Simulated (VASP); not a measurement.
# Al2O3 (R-3c) in VASP: single point with PBE

Aim: the single point of Al2O3 with PBE.

All numbers are computed with VASP 6.6.1; they aren't measurements. Logs are shortened: lines on timing, memory, paths and dates and some standing lists are left out, and cuts for length are marked.

### Step 1. The cell of the first run

Symmetry: R-3c, No. 167, trigonal system. The conventional cell has a = 4.760 Å, b = 4.760 Å, c = 12.996 Å, α = 90.00°, β = 90.00°, γ = 120.00°. Within 2.5 Å of Al (site symmetry 3) lie 6 O at 1.85 to 1.97 Å. Within 2.9 Å of O (site symmetry 2) lie 4 Al at 1.85 to 1.97 Å and 12 O at 2.53 to 2.86 Å.

### Step 2. Single point, PBE

Input file INCAR:

```
SYSTEM = Al2O3
  ALGO = Normal
  EDIFF = 1E-6
  ENCUT = 600
  GGA = PE
  GGA_COMPAT = .FALSE.
  ISIF = 2
  ISMEAR = 0
  LASPH = .TRUE.
  LCHARG = .FALSE.
  LREAL = .FALSE.
  LWAVE = .FALSE.
  NBANDS = 35
  NELM = 120
  PREC = Accurate
  SIGMA = 0.01
```

Input file KPOINTS:

```
k-points
0
G
  4 4 4
  0 0 0
```

Input file POSCAR:

```
Al2O3
1.0
    2.3802500000      1.3742379782      4.3318666667
   -2.3802500000      1.3742379782      4.3318666667
    0.0000000000     -2.7484759565      4.3318666667
Al O
4 6
Direct
    0.3521600000      0.3521600000      0.3521600000
    0.1478400000      0.1478400000      0.1478400000
    0.6478400000      0.6478400000      0.6478400000
    0.8521600000      0.8521600000      0.8521600000
    0.5566800000      0.9433200000      0.2500000000
    0.2500000000      0.5566800000      0.9433200000
    0.9433200000      0.2500000000      0.5566800000
    0.4433200000      0.0566800000      0.7500000000
    0.7500000000      0.4433200000      0.0566800000
    0.0566800000      0.7500000000      0.4433200000
```

Potentials or basis: VASP PAW PBE potentials, release 64 (Al, O).

Run with:

```sh
$ cat potpaw_PBE.64/Al/POTCAR potpaw_PBE.64/O/POTCAR > POTCAR
$ mpirun -np 1 vasp_std > vasp.out
```

OUTCAR:

```text
SYSTEM = Al2O3
   EDIFF = 1E-6
   ENCUT = 600
   GGA = PE
   ISIF = 2
   ISMEAR = 0
   LASPH = .TRUE.
   LREAL = .FALSE.
   NELM = 120
   PREC = Accurate

 ion  position               nearest neighbor table
   1  0.352  0.352  0.352-   9 1.85  10 1.85   8 1.85   7 1.97   5 1.97   6 1.97   2 2.66   3 2.79
                             3 2.79   3 2.79   2 3.22   2 3.22   2 3.22
   2  0.148  0.148  0.148-  10 1.85   9 1.85   8 1.85   6 1.97   5 1.97   7 1.97   1 2.66   4 2.79
                             4 2.79   4 2.79   1 3.22   1 3.22   1 3.22
   3  0.648  0.648  0.648-   6 1.85   7 1.85   5 1.85  10 1.97   8 1.97   9 1.97   4 2.66   1 2.79
                             1 2.79   1 2.79   4 3.22   4 3.22   4 3.22
   4  0.852  0.852  0.852-   7 1.85   6 1.85   5 1.85   9 1.97   8 1.97  10 1.97   3 2.66   2 2.79
                             2 2.79   2 2.79   3 3.22   3 3.22   3 3.22
   5  0.557  0.943  0.250-   3 1.85   4 1.85   1 1.97   2 1.97
   6  0.250  0.557  0.943-   3 1.85   4 1.85   2 1.97   1 1.97
   7  0.943  0.250  0.557-   4 1.85   3 1.85   1 1.97   2 1.97
   8  0.443  0.057  0.750-   1 1.85   2 1.85   3 1.97   4 1.97
   9  0.750  0.443  0.057-   1 1.85   2 1.85   4 1.97   3 1.97
  10  0.057  0.750  0.443-   2 1.85   1 1.85   3 1.97   4 1.97

  LATTYP: Found a trigonal (rhomboedric) cell.
 ALAT       =     5.1302230849
 COS(alpha) =     0.5694707703

  Lattice vectors:

 A1 = (   2.3802500000,   1.3742379782,   4.3318666667)
 A2 = (  -2.3802500000,   1.3742379782,   4.3318666667)
 A3 = (   0.0000000000,  -2.7484759565,   4.3318666667)

Analysis of symmetry for initial positions (statically):
=====================================================================
 Subroutine PRICEL returns:
 Original cell was already a primitive cell.

 Routine SETGRP: Setting up the symmetry group for a
 trigonal (rhombohedral) supercell.

 Subroutine GETGRP returns: Found 12 space group operations
 (whereof  6 operations were pure point group operations)
 out of a pool of 12 trial point group operations.

The static configuration has the point symmetry S_6 .
 The point group associated with its full space group is D_3d.

Analysis of symmetry for dynamics (positions and initial velocities):
=====================================================================
 Subroutine PRICEL returns:
 Original cell was already a primitive cell.

 Routine SETGRP: Setting up the symmetry group for a
 trigonal (rhombohedral) supercell.

 Subroutine GETGRP returns: Found 12 space group operations
 (whereof  6 operations were pure point group operations)
 out of a pool of 12 trial point group operations.

The dynamic configuration has the point symmetry S_6 .
 The point group associated with its full space group is D_3d.

 Subroutine INISYM returns: Found 12 space group operations
 (whereof  6 operations are pure point group operations),
 and found     1 'primitive' translations

----------------------------------------------------------------------------------------

                                     Primitive cell

  volume of cell :      85.0180

  direct lattice vectors                    reciprocal lattice vectors
     2.380250000  1.374237978  4.331866667     0.210061968  0.121279334  0.076949121
    -2.380250000  1.374237978  4.331866667    -0.210061968  0.121279334  0.076949121
     0.000000000 -2.748475957  4.331866667     0.000000000 -0.242558668  0.076949121

  length of vectors
     5.130223085  5.130223085  5.130223085     0.254471756  0.254471756  0.254471756

  position of ions in fractional coordinates (direct lattice)
     0.352160000  0.352160000  0.352160000
     0.147840000  0.147840000  0.147840000
     0.647840000  0.647840000  0.647840000
     0.852160000  0.852160000  0.852160000
     0.556680000  0.943320000  0.250000000
     0.250000000  0.556680000  0.943320000
     0.943320000  0.250000000  0.556680000
     0.443320000  0.056680000  0.750000000
     0.750000000  0.443320000  0.056680000
     0.056680000  0.750000000  0.443320000

  ion indices of the primitive-cell ions
   primitive index   ion index
                 1           1
                 2           2
                 3           3
                 4           4
                 5           5
                 6           6
                 7           7
                 8           8
                 9           9
                10          10

----------------------------------------------------------------------------------------

 KPOINTS: k-points

Automatic generation of k-mesh.
 Grid dimensions read from file:
 generate k-points for:    4    4    4

 Generating k-lattice:

  Cartesian coordinates                     Fractional coordinates (reciprocal lattice)
     0.052515492  0.030319833  0.019237280     0.250000000  0.000000000  0.000000000
    -0.052515492  0.030319833  0.019237280     0.000000000  0.250000000  0.000000000
     0.000000000 -0.060639667  0.019237280     0.000000000  0.000000000  0.250000000

  Length of vectors
     0.063617939  0.063617939  0.063617939

  Shift w.r.t. Gamma in fractional coordinates (k-lattice)
     0.000000000  0.000000000  0.000000000

 Subroutine IBZKPT returns following result:
 ===========================================

 Found     13 irreducible k-points:

 Following reciprocal coordinates:
            Coordinates               Weight
  0.000000  0.000000  0.000000      1.000000
  0.250000  0.000000 -0.000000      6.000000
  0.500000  0.000000 -0.000000      3.000000
  0.250000  0.250000 -0.000000      6.000000
  0.500000  0.250000  0.000000     12.000000
 -0.250000  0.250000  0.000000      6.000000
  0.500000  0.500000 -0.000000      3.000000
  0.250000  0.250000  0.250000      2.000000
  0.500000  0.250000  0.250000      6.000000
 -0.250000  0.250000  0.250000      6.000000
  0.500000  0.500000  0.250000      6.000000
 -0.250000  0.500000  0.250000      6.000000
  0.500000  0.500000  0.500000      1.000000
   k-points           NKPTS =     13   k-points in BZ     NKDIM =     13   number of bands    NBANDS=     35
   number of dos      NEDOS =    301   number of ions     NIONS =     10
   total plane-waves  NPLWV =  74088
   dimension x,y,z NGX =    42 NGY =   42 NGZ =   42
   dimension x,y,z NGXF=    84 NGYF=   84 NGZF=   84
   ions per type =               4   6
   NGX,Y,Z   is equivalent  to a cutoff of  13.61, 13.61, 13.61 a.u.
   NGXF,Y,Z  is equivalent  to a cutoff of  27.22, 27.22, 27.22 a.u.
 SYSTEM =  Al2O3
   PREC   = accura    normal or accurate (medium, high low for compatibility)
   ISTART =      0    job   : 0-new  1-cont  2-samecut
   ICHARG =      2    charge: 1-file 2-atom 10-const
   ISPIN  =      1    spin polarized calculation?
   LNONCOLLINEAR =      F non collinear calculations
   LSORBIT =      F    spin-orbit coupling
   LASPH  =      T    aspherical Exc in radial PAW
   ENCUT  =  600.0 eV  44.10 Ry    6.64 a.u.  10.25 10.25 10.25*2*pi/ulx,y,z
   NELM   =    120;   NELMIN=  2; NELMDL= -5     # of ELM steps
   EDIFF  = 0.1E-05   stopping-criterion for ELM
   LREAL  =      F    real-space projection
   EDIFFG = 0.1E-04   stopping-criterion for IOM
   NSW    =      0    number of steps for IOM
   IBRION =     -1    ionic relax: 0-MD 1-quasi-New 2-CG
   NFREE  =      0    steps in history (QN), initial steepest desc. (CG)
   ISIF   =      2    stress and relaxation
   ISYM   =      2    0-nonsym 1-usesym 2-fastsym
   POTIM  = 0.5000    time-step for ionic-motion
   TEBEG  =    0.0;   TEEND  =   0.0 temperature during run
   PSTRESS=    0.0 pullay stress
   NELECT =      48.0000    total number of electrons
   NUPDOWN=      -1.0000    fix difference up-down
   EMIN   =  10.00;   EMAX   =-10.00  energy-range for DOS
   EFERMI =   0.00;   METHOD = LEGACY
   ISMEAR =     0;   SIGMA  =   0.01  broadening in eV -4-tet -1-fermi 0-gaus
   EFERMI_NEDOS =   21; number of points for ismear=-14 and -15
   IALGO  =     38    algorithm
   IMIX   =      4    mixing-type and parameters
     AMIX     =   0.40;   BMIX     =  1.00
     AMIX_MAG =   1.60;   BMIX_MAG =  1.00
  volume/ion in A,a.u.               =       8.50        57.37
  Fermi-wavevector in a.u.,A,eV,Ry     =   1.353064  2.556920 24.909299  1.830782
  Thomas-Fermi vector in A             =   2.480350
   LORBIT       =      0    0 simple, 1 ext, 2 COOP (PROOUT), +10 PAW based schemes
   GGA     = PE    functional components
   LHFCALC =     F    Hartree Fock is set to
   AEXX    =    0.0000 exact exchange contribution
   IVDW    =     0    specifies the selected vdW correction
   LEPSILON=     F    determine dielectric tensor
   LRPA    =     F    only Hartree local field effects (RPA)
 non-spin polarized calculation
 Gauss-broadening in eV      SIGMA  =   0.01
  energy-cutoff  :      600.00
  volume of cell :       85.02
 maximum number of plane-waves:      2861
 NGX is ok and might be reduce to    42
   NGX = 21   NGY = 21   NGZ = 21

 number of electron      48.0000003 magnetization

 Free energy of the ion-electron system (eV)
  ---------------------------------------------------
  ext. energy  EPLUGINS =         0.00000000
  ---------------------------------------------------
  free energy    TOTEN  =       -74.77300006 eV

  energy without entropy =      -74.77300006  energy(sigma->0) =      -74.77300006

 E-fermi :   6.2225     XC(G=0): -11.6853

 val. band max:        6.1396645493   @ k =   0.0000   0.0000   0.0000
 cond. band min:      12.3563753345   @ k =   0.0000   0.0000   0.0000
 fundamental gap:      6.2167107853
 Fermi energy:         6.2225139814

 k-point     1 :       0.0000    0.0000    0.0000
  band No.  band energies     occupation
      1     -13.1044      2.00000
      2     -10.7704      2.00000
      3     -10.4923      2.00000
      4     -10.4923      2.00000
      5     -10.1778      2.00000
      6     -10.1778      2.00000
[... 27 lines left out ...]
     34      19.6789      0.00000
     35      20.7678      0.00000
[... 425 lines left out ...]
      5     -10.3545      2.00000
      6     -10.3545      2.00000
[... 27 lines left out ...]
     34      18.8639      0.00000
     35      20.6184      0.00000

------------------------ aborting loop because EDIFF is reached ----------------------------------------

  FORCE on cell =-STRESS in cart. coord.  units (eV):
  Direction    XX          YY          ZZ          XY          YZ          ZX
  --------------------------------------------------------------------------------------
  -------------------------------------------------------------------------------------
  Total        3.7505178      3.7505178      3.4141869      0.0000000     -0.0000000      0.0000000
  in kB       70.6790922     70.6790922     64.3408847      0.0000000     -0.0000000      0.0000000
  external PRESSURE =      68.5663564 kB  Pullay stress =       0.0000000 kB

 VOLUME and BASIS-vectors are now :
 -----------------------------------------------------------------------------
  energy-cutoff  :      600.00
  volume of cell :       85.02
      direct lattice vectors                 reciprocal lattice vectors
     2.380250000  1.374237978  4.331866667     0.210061968  0.121279334  0.076949121
    -2.380250000  1.374237978  4.331866667    -0.210061968  0.121279334  0.076949121
     0.000000000 -2.748475957  4.331866667     0.000000000 -0.242558668  0.076949121

 POSITION                                       TOTAL-FORCE (eV/Angst)
 -----------------------------------------------------------------------------------
      0.00000     -0.00000      4.57653        -0.000000      0.000000     -0.027599
      0.00000     -0.00000      1.92127        -0.000000     -0.000000      0.027599
      0.00000     -0.00000      8.41907        -0.000000     -0.000000      0.027599
      0.00000     -0.00000     11.07433        -0.000000      0.000000     -0.027599
     -0.92030      1.37424      7.58077        -0.027488     -0.000000     -0.000000
     -0.72998     -1.48412      7.58077         0.013744     -0.023805      0.000000
      1.65027      0.10988      7.58077         0.013744      0.023805      0.000000
      0.92030     -1.37424      5.41483         0.027488     -0.000000      0.000000
      0.72998      1.48412      5.41483        -0.013744      0.023805      0.000000
     -1.65027     -0.10988      5.41483        -0.013744     -0.023805      0.000000
 -----------------------------------------------------------------------------------
    total drift:                               -0.000000      0.000000     -0.000000

  FREE ENERGIE OF THE ION-ELECTRON SYSTEM (eV)
  ---------------------------------------------------
  free  energy   TOTEN  =       -74.7730000650 eV

  energy  without entropy=      -74.7730000650  energy(sigma->0) =      -74.77300006
```

It took 1.8 min on 1 thread of Intel Xeon 8259CL, shared host; peak memory 0.25 GiB.

What came out:

| Property | Result |
| --- | --- |
| Free energy | -74.7730 eV |
| Pressure | 6.9 GPa |
| Largest force | 0.028 eV/Å |
| Band gap on the k mesh | 6.22 eV |

Forces in eV/Å, atoms in the order of the input:
```
Al   0.000  0.000 -0.028
Al   0.000  0.000  0.028
Al   0.000  0.000  0.028
Al   0.000  0.000 -0.028
O   -0.027  0.000  0.000
O    0.014 -0.024  0.000
O    0.014  0.024  0.000
O    0.027  0.000  0.000
O   -0.014  0.024  0.000
O   -0.014 -0.024  0.000
```

Caveat: the cell stands under pressure.
